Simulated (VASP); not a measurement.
# AlRu (Pm-3m) in VASP: single point with PBE

Aim: the single point of AlRu with PBE.

All numbers are computed with VASP 6.6.1; they aren't measurements. Logs are shortened: lines on timing, memory, paths and dates and some standing lists are left out, and cuts for length are marked.

## 1. The cell of the first run

It takes space group Pm-3m (No. 221, cubic). Conventional cell: a = 3.005 Å, b = 3.005 Å, c = 3.005 Å, α = 90.00°, β = 90.00°, γ = 90.00°. Al (site symmetry m-3m) has 8 Ru at 2.60 Å and 6 Al at 3.01 Å within 3.4 Å. Within 3.4 Å of Ru (site symmetry m-3m) lie 8 Al at 2.60 Å and 6 Ru at 3.01 Å.

## 2. Single point, PBE

INCAR

```
ALGO     = Normal         # electronic algorithm
EDIFF    = 1E-6           # SCF threshold, eV
ENCUT    = 500            # plane-wave cutoff, eV
GGA      = PE             # functional
GGA_COMPAT= F            
ISIF     = 2              # what is computed and relaxed
ISMEAR   = -1             # smearing method
LASPH    = T              # aspherical terms in the spheres
LCHARG   = F              # write CHGCAR
LREAL    = F              # projectors in reciprocal space
LWAVE    = F              # write WAVECAR
NBANDS   = 16             # bands
NELM     = 120            # most SCF steps
PREC     = Accurate       # precision mode
SIGMA    = 0.02           # smearing width, eV
```

KPOINTS

```
k-points
0
Gamma
  8 8 8
```

POSCAR

```
AlRu
1.0
    3.0054842914      0.0000000000      0.0000000000
    0.0000000000      3.0054842914      0.0000000000
    0.0000000000      0.0000000000      3.0054842914
Al Ru
1 1
Direct
    0.0000000000      0.0000000000      0.0000000000
    0.5000000000      0.5000000000      0.5000000000
```

Potentials or basis: VASP PAW PBE potentials, release 64 (Al, Ru_pv).

The run is started by

```bash
> cat potpaw_PBE.64/Al/POTCAR potpaw_PBE.64/Ru_pv/POTCAR > POTCAR
> mpirun -np 1 vasp_std > vasp.out
```

OUTCAR:

```text
EDIFF = 1E-6
   ENCUT = 500
   GGA = PE
   ISIF = 2
   ISMEAR = -1
   LASPH = T
   LREAL = F
   NELM = 120
   PREC = Accurate

 ion  position               nearest neighbor table
   1  0.000  0.000  0.000-   2 2.60   2 2.60   2 2.60   2 2.60   2 2.60   2 2.60   2 2.60   2 2.60

   2  0.500  0.500  0.500-   1 2.60   1 2.60   1 2.60   1 2.60   1 2.60   1 2.60   1 2.60   1 2.60

  LATTYP: Found a simple cubic cell.
 ALAT       =     3.0054842914

  Lattice vectors:

 A1 = (   3.0054842914,   0.0000000000,   0.0000000000)
 A2 = (   0.0000000000,   3.0054842914,   0.0000000000)
 A3 = (   0.0000000000,   0.0000000000,   3.0054842914)

Analysis of symmetry for initial positions (statically):
=====================================================================
 Subroutine PRICEL returns:
 Original cell was already a primitive cell.

 Routine SETGRP: Setting up the symmetry group for a
 simple cubic supercell.

 Subroutine GETGRP returns: Found 48 space group operations
 (whereof 48 operations were pure point group operations)
 out of a pool of 48 trial point group operations.

The static configuration has the point symmetry O_h .

Analysis of symmetry for dynamics (positions and initial velocities):
=====================================================================
 Subroutine PRICEL returns:
 Original cell was already a primitive cell.

 Routine SETGRP: Setting up the symmetry group for a
 simple cubic supercell.

 Subroutine GETGRP returns: Found 48 space group operations
 (whereof 48 operations were pure point group operations)
 out of a pool of 48 trial point group operations.

The dynamic configuration has the point symmetry O_h .

 Subroutine INISYM returns: Found 48 space group operations
 (whereof 48 operations are pure point group operations),
 and found     1 'primitive' translations

----------------------------------------------------------------------------------------

                                     Primitive cell

  volume of cell :      27.1483

  direct lattice vectors                    reciprocal lattice vectors
     3.005484291  0.000000000  0.000000000     0.332725080  0.000000000  0.000000000
     0.000000000  3.005484291  0.000000000     0.000000000  0.332725080  0.000000000
     0.000000000  0.000000000  3.005484291     0.000000000  0.000000000  0.332725080

  length of vectors
     3.005484291  3.005484291  3.005484291     0.332725080  0.332725080  0.332725080

  position of ions in fractional coordinates (direct lattice)
     0.000000000  0.000000000  0.000000000
     0.500000000  0.500000000  0.500000000

  ion indices of the primitive-cell ions
   primitive index   ion index
                 1           1
                 2           2

----------------------------------------------------------------------------------------

 KPOINTS: k-points

Automatic generation of k-mesh.
 Grid dimensions read from file:
 generate k-points for:    8    8    8

 Generating k-lattice:

  Cartesian coordinates                     Fractional coordinates (reciprocal lattice)
     0.041590635  0.000000000  0.000000000     0.125000000  0.000000000  0.000000000
     0.000000000  0.041590635  0.000000000     0.000000000  0.125000000  0.000000000
     0.000000000  0.000000000  0.041590635     0.000000000  0.000000000  0.125000000

  Length of vectors
     0.041590635  0.041590635  0.041590635

  Shift w.r.t. Gamma in fractional coordinates (k-lattice)
     0.000000000  0.000000000  0.000000000

 Subroutine IBZKPT returns following result:
 ===========================================

 Found     35 irreducible k-points:

 Following reciprocal coordinates:
            Coordinates               Weight
  0.000000  0.000000  0.000000      1.000000
  0.125000  0.000000  0.000000      6.000000
  0.250000  0.000000  0.000000      6.000000
  0.375000  0.000000  0.000000      6.000000
  0.500000  0.000000  0.000000      3.000000
  0.125000  0.125000  0.000000     12.000000
[... 16 lines left out ...]
  0.375000  0.375000  0.125000     24.000000
  0.500000  0.375000  0.125000     24.000000
 [... further k-points ...]
   k-points           NKPTS =     35   k-points in BZ     NKDIM =     35   number of bands    NBANDS=     16
   number of dos      NEDOS =    301   number of ions     NIONS =      2
   total plane-waves  NPLWV =  13824
   dimension x,y,z NGX =    24 NGY =   24 NGZ =   24
   dimension x,y,z NGXF=    48 NGYF=   48 NGZF=   48
   ions per type =               1   1
   NGX,Y,Z   is equivalent  to a cutoff of  13.28, 13.28, 13.28 a.u.
   NGXF,Y,Z  is equivalent  to a cutoff of  26.55, 26.55, 26.55 a.u.
 SYSTEM =  unknown system
   PREC   = accura    normal or accurate (medium, high low for compatibility)
   ISTART =      0    job   : 0-new  1-cont  2-samecut
   ICHARG =      2    charge: 1-file 2-atom 10-const
   ISPIN  =      1    spin polarized calculation?
   LNONCOLLINEAR =      F non collinear calculations
   LSORBIT =      F    spin-orbit coupling
   LASPH  =      T    aspherical Exc in radial PAW
   ENCUT  =  500.0 eV  36.75 Ry    6.06 a.u.   5.48  5.48  5.48*2*pi/ulx,y,z
   NELM   =    120;   NELMIN=  2; NELMDL= -5     # of ELM steps
   EDIFF  = 0.1E-05   stopping-criterion for ELM
   LREAL  =      F    real-space projection
   EDIFFG = 0.1E-04   stopping-criterion for IOM
   NSW    =      0    number of steps for IOM
   IBRION =     -1    ionic relax: 0-MD 1-quasi-New 2-CG
   NFREE  =      0    steps in history (QN), initial steepest desc. (CG)
   ISIF   =      2    stress and relaxation
   ISYM   =      2    0-nonsym 1-usesym 2-fastsym
   POTIM  = 0.5000    time-step for ionic-motion
   TEBEG  =    0.0;   TEEND  =   0.0 temperature during run
   PSTRESS=    0.0 pullay stress
   NELECT =      17.0000    total number of electrons
   NUPDOWN=      -1.0000    fix difference up-down
   EMIN   =  10.00;   EMAX   =-10.00  energy-range for DOS
   EFERMI =   0.00;   METHOD = LEGACY
   ISMEAR =    -1;   SIGMA  =   0.02  broadening in eV -4-tet -1-fermi 0-gaus
   EFERMI_NEDOS =   21; number of points for ismear=-14 and -15
   IALGO  =     38    algorithm
   IMIX   =      4    mixing-type and parameters
     AMIX     =   0.40;   BMIX     =  1.00
     AMIX_MAG =   1.60;   BMIX_MAG =  1.00
  volume/ion in A,a.u.               =      13.57        91.60
  Fermi-wavevector in a.u.,A,eV,Ry     =   1.400587  2.646725 26.689776  1.961643
  Thomas-Fermi vector in A             =   2.523532
   LORBIT       =      0    0 simple, 1 ext, 2 COOP (PROOUT), +10 PAW based schemes
   GGA     = PE    functional components
   LHFCALC =     F    Hartree Fock is set to
   AEXX    =    0.0000 exact exchange contribution
   IVDW    =     0    specifies the selected vdW correction
   LEPSILON=     F    determine dielectric tensor
   LRPA    =     F    only Hartree local field effects (RPA)
 non-spin polarized calculation
  energy-cutoff  :      500.00
  volume of cell :       27.15
 maximum number of plane-waves:       739
 NGX is ok and might be reduce to    24

 number of electron      16.9999996 magnetization

 Free energy of the ion-electron system (eV)
  ---------------------------------------------------
  ext. energy  EPLUGINS =         0.00000000
  ---------------------------------------------------
  free energy    TOTEN  =       -14.22245363 eV

  energy without entropy =      -14.21832106  energy(sigma->0) =      -14.22038735

 E-fermi :  10.6127     XC(G=0): -12.4923

 val. band max:       10.5502969878   @ k =   0.2500   0.1250   0.0000
 cond. band min:      10.6343629334   @ k =   0.5000   0.3750   0.2500
 fundamental gap:      0.0840659456
 Fermi energy:        10.6126654413

 k-point     1 :       0.0000    0.0000    0.0000
  band No.  band energies     occupation
      1     -31.2030      2.00000
      2     -31.2030      2.00000
      3     -31.2030      2.00000
      4       0.9275      2.00000
      5       7.0457      2.00000
      6       7.0457      2.00000
[... 8 lines left out ...]
     15      22.7157      0.00000
     16      25.3686      0.00000

 k-point     2 :       0.1250    0.0000    0.0000
  band No.  band energies     occupation
      1     -31.2325      2.00000
      2     -31.2005      2.00000
      3     -31.2005      2.00000
      4       1.2221      2.00000
      5       7.1312      2.00000
      6       7.1475      2.00000
[... 8 lines left out ...]
     15      22.7170      0.00000
     16      26.3485      0.00000

 k-point     3 :       0.2500    0.0000    0.0000
  band No.  band energies     occupation
      1     -31.3030      2.00000
      2     -31.1945      2.00000
      3     -31.1945      2.00000
      4       2.0669      2.00000
      5       7.1146      2.00000
      6       7.4102      2.00000
[... 8 lines left out ...]
     15      23.1964      0.00000
     16      26.8568      0.00000

 k-point     4 :       0.3750    0.0000    0.0000
  band No.  band energies     occupation
      1     -31.3729      2.00000
      2     -31.1885      2.00000
      3     -31.1885      2.00000
      4       3.3521      2.00000
      5       6.3656      2.00000
      6       7.7019      2.00000
[... 8 lines left out ...]
     15      23.5999      0.00000
     16      24.6063      0.00000
[... 324 lines left out ...]
 k-point    22 :       0.5000    0.2500    0.1250
  band No.  band energies     occupation
      1     -31.3858      2.00000
      2     -31.2791      2.00000
      3     -31.2053      2.00000
      4       4.9329      2.00000
      5       6.1907      2.00000
      6       7.9900      2.00000
[... 8 lines left out ...]
     15      22.7183      0.00000
     16      24.2123      0.00000

 k-point    23 :       0.3750    0.3750    0.1250
  band No.  band energies     occupation
      1     -31.3505      2.00000
      2     -31.3483      2.00000
      3     -31.2016      2.00000
      4       4.6663      2.00000
      5       6.9775      2.00000
      6       8.0082      2.00000
[... 8 lines left out ...]
     15      23.4679      0.00000
     16      24.2649      0.00000

 k-point    24 :       0.5000    0.3750    0.1250
  band No.  band energies     occupation
      1     -31.3770      2.00000
      2     -31.3460      2.00000
      3     -31.1990      2.00000
      4       4.8019      2.00000
      5       7.1560      2.00000
      6       7.9135      2.00000
[... 8 lines left out ...]
     15      23.3884      0.00000
     16      23.7324      0.00000

 [... further k-points ...]
[... 5 lines left out ...]
  --------------------------------------------------------------------------------------
  -------------------------------------------------------------------------------------
  Total       -0.0029796     -0.0029796     -0.0029796     -0.0000000     -0.0000000      0.0000000
  in kB       -0.1758411     -0.1758411     -0.1758411     -0.0000000     -0.0000000      0.0000000
  external PRESSURE =      -0.1758411 kB  Pullay stress =       0.0000000 kB

 VOLUME and BASIS-vectors are now :
 -----------------------------------------------------------------------------
  energy-cutoff  :      500.00
  volume of cell :       27.15
      direct lattice vectors                 reciprocal lattice vectors
     3.005484291  0.000000000  0.000000000     0.332725080  0.000000000  0.000000000
     0.000000000  3.005484291  0.000000000     0.000000000  0.332725080  0.000000000
     0.000000000  0.000000000  3.005484291     0.000000000  0.000000000  0.332725080

 POSITION                                       TOTAL-FORCE (eV/Angst)
 -----------------------------------------------------------------------------------
      0.00000      0.00000      0.00000         0.000000      0.000000      0.000000
      1.50274      1.50274      1.50274         0.000000      0.000000      0.000000
 -----------------------------------------------------------------------------------
    total drift:                                0.000000     -0.000000     -0.000000

  FREE ENERGIE OF THE ION-ELECTRON SYSTEM (eV)
  ---------------------------------------------------
  free  energy   TOTEN  =       -14.2224536293 eV

  energy  without entropy=      -14.2183210643  energy(sigma->0) =      -14.22038735
```

Run time: 6.7 s. Hardware: 1 thread of Intel Xeon (Emerald Rapids), shared host; peak memory 0.14 GiB.

Results:

| Item | Value |
| --- | --- |
| Free energy | -14.2225 eV |
| Pressure | 0.0 GPa |
| Band gap on the k mesh | zero (an odd number of electrons rules out a gap without spin polarisation) |

The gap in the log of VASP goes by the Fermi energy; the results here count the filled bands.